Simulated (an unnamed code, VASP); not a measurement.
## Two plane-wave programs on GaAs

Contents of POSCAR:

```
GaAs
1.0
    0.0407043703      2.8314093944      2.8314093944
    2.8314093944      0.0407043703      2.8314093944
    2.8314093944      2.8314093944      0.0407043703
Ga As
1 1
Direct
    0.0009681766      0.0009681766      0.0009681766
    0.2490318234      0.2490318234      0.2490318234
```

Contents of INCAR.step1:

```
SYSTEM = GaAs
PREC = Accurate ; ENCUT = 550
ISMEAR = 0 ; SIGMA = 0.01
LREAL = .FALSE. ; LASPH = .TRUE.
NELM = 120 ; NBANDS = 16
GGA = PE ; ALGO = Normal
EDIFF = 1E-5 ; LWAVE = .TRUE.
LCHARG = .FALSE. ; GGA_COMPAT = .FALSE.
```

The input INCAR.step2:

```
SYSTEM = GaAs
PREC = Accurate ; ENCUT = 550
EDIFF = 1E-6 ; ISMEAR = 0
SIGMA = 0.01 ; LREAL = .FALSE.
LASPH = .TRUE. ; NELM = 120
ALGO = Normal ; ISIF = 2
LWAVE = .FALSE. ; LCHARG = .TRUE.
METAGGA = R2SCAN ; LMIXTAU = .TRUE.
LELF = .TRUE. ; LVHAR = .TRUE.
NBANDS = 16 ; ISTART = 1
GGA_COMPAT = .FALSE.
```

Contents of KPOINTS:

```
Automatic mesh
0
G
  9 9 9
  0 0 0
```

Input for the unnamed code:

```yaml
crystal:
  lattice:
    - [0.0407043703, 2.8314093944, 2.8314093944]
    - [2.8314093944, 0.0407043703, 2.8314093944]
    - [2.8314093944, 2.8314093944, 0.0407043703]
  atoms:
    - { symbol: Ga, position: [0.0009681766, 0.0009681766, 0.0009681766] }
    - { symbol: As, position: [0.2490318234, 0.2490318234, 0.2490318234] }
basis:
  ecutwfc: 500
kpoints:
  mp_grid: { grid: [9, 9, 9] }
  band_path:
    path:
      - [0.0, 0.0, 0.0]
      - [0.0, 0.0, 0.0]
      - [0.0, 0.0, 0.0]
      - [0.0, 0.0, 0.0]
      - [0.0, 0.0, 0.0]
      - [0.0, 0.0, 0.0]
      - [0.0, 0.0, 0.0]
      - [0.0, 0.0, 0.0]
      - [0.0, 0.0, 0.0]
      - [0.0, 0.0, 0.0]
      - [0.0, 0.0, 0.0]
      - [0.0, 0.0, 0.0]
      - [0.0, 0.0, 0.0]
      - [0.0, 0.0, 0.0]
      - [0.0, 0.0, 0.0]
      - [0.0, 0.0, 0.0]
      - [0.0, 0.0, 0.0]
      - [0.0, 0.0, 0.0]
      - [0.0, 0.0, 0.0]
      - [0.0, 0.0, 0.0]
      - [0.0, 0.0, 0.0]
      - [0.0, 0.0, 0.0]
      - [0.0, 0.0, 0.0]
      - [0.0, 0.0, 0.0]
      - [0.0, 0.0, 0.0]
      - [0.0, 0.0, 0.0]
      - [0.3, 0.3, 0.0]
      - [0.3166666667, 0.3166666667, 0.0]
      - [0.3333333333, 0.3333333333, 0.0]
      - [0.35, 0.35, 0.0]
      - [0.3666666667, 0.3666666667, 0.0]
      - [0.3833333333, 0.3833333333, 0.0]
      - [0.4, 0.4, 0.0]
      - [0.4166666667, 0.4166666667, 0.0]
      - [0.4333333333, 0.4333333333, 0.0]
      - [0.45, 0.45, 0.0]
      - [0.4666666667, 0.4666666667, 0.0]
      - [0.4833333333, 0.4833333333, 0.0]
      - [0.5, 0.5, 0.0]
      - [0.0, 0.3, 0.3]
      - [0.0, 0.3166666667, 0.3166666667]
      - [0.0, 0.3333333333, 0.3333333333]
      - [0.0, 0.35, 0.35]
      - [0.0, 0.3666666667, 0.3666666667]
      - [0.0, 0.3833333333, 0.3833333333]
      - [0.0, 0.4, 0.4]
      - [0.0, 0.4166666667, 0.4166666667]
      - [0.0, 0.4333333333, 0.4333333333]
      - [0.0, 0.45, 0.45]
      - [0.0, 0.4666666667, 0.4666666667]
      - [0.0, 0.4833333333, 0.4833333333]
      - [0.0, 0.5, 0.5]
      - [0.5, 0.5, 0.5]
      - [0.5, 0.5, 0.5]
      - [0.5, 0.5, 0.5]
      - [0.5, 0.5, 0.5]
      - [0.5, 0.5, 0.5]
      - [0.5, 0.5, 0.5]
      - [0.5, 0.5, 0.5]
      - [0.5, 0.5, 0.5]
      - [0.5, 0.5, 0.5]
      - [0.5, 0.5, 0.5]
      - [0.5, 0.5, 0.5]
      - [0.5, 0.5, 0.5]
      - [0.5, 0.5, 0.5]
      - [0.0, 0.0, 0.5]
      - [0.0, 0.0, 0.5]
      - [0.0, 0.0, 0.5]
      - [0.0, 0.0, 0.5]
      - [0.0, 0.0, 0.5]
      - [0.0, 0.0, 0.5]
      - [0.0, 0.0, 0.5]
      - [0.0, 0.0, 0.5]
      - [0.0, 0.0, 0.5]
      - [0.0, 0.0, 0.5]
      - [0.0, 0.0, 0.5]
      - [0.0, 0.0, 0.5]
      - [0.0, 0.0, 0.5]
    npoints: 1
hamiltonian:
  xc: r2scan
scf:
  occupations: { method: fixed }
  n_extra_bands: 5
output:
  eigenvalues: true
```

Alike in both runs: task single point; functional r2SCAN; k mesh 9 × 9 × 9; no spin polarisation.

|  | VASP | unnamed code |
| --- | --- | --- |
| version | VASP 6.6.1 | unnamed code |
| potentials or method | VASP PAW PBE potentials, release 64 (Ga_d, As), cutoff 550 eV | scalar-relativistic, plane waves, PAW |
| occupations | gaussian, width 0.01 eV | fixed |
| valence electrons in the cell | 18 | 28 |

VASP gave:

- gap on the k mesh at the Fermi level (eV): 1.05
- least direct gap on the mesh (eV): 1.05

What did the unnamed code give for the same quantities?

gap on the k mesh at the Fermi level (eV): 1.07; least direct gap on the mesh (eV): 1.07.

VASP's potentials were made for PBE, not for r2SCAN. VASP's potentials hold 18 valence electrons a cell and the unnamed code's 28, so a difference there can come from the potentials and not from the codes.

How long it took:

- unnamed code: 8.3 s of wall time on 4 threads of an Intel Xeon Platinum 8259CL (Skylake/Cascade Lake), started by `dft run input.yaml --threads 4 --pin off --max-ram 8192MiB --backend cpu --events-out ev --progress --plain --runs-dir out`.

Each time is that of a single run on a host shared with other jobs, which can slow it. A run may also have computed things that aren't shown. The unnamed code was a development build. These times show the scale of the cost.
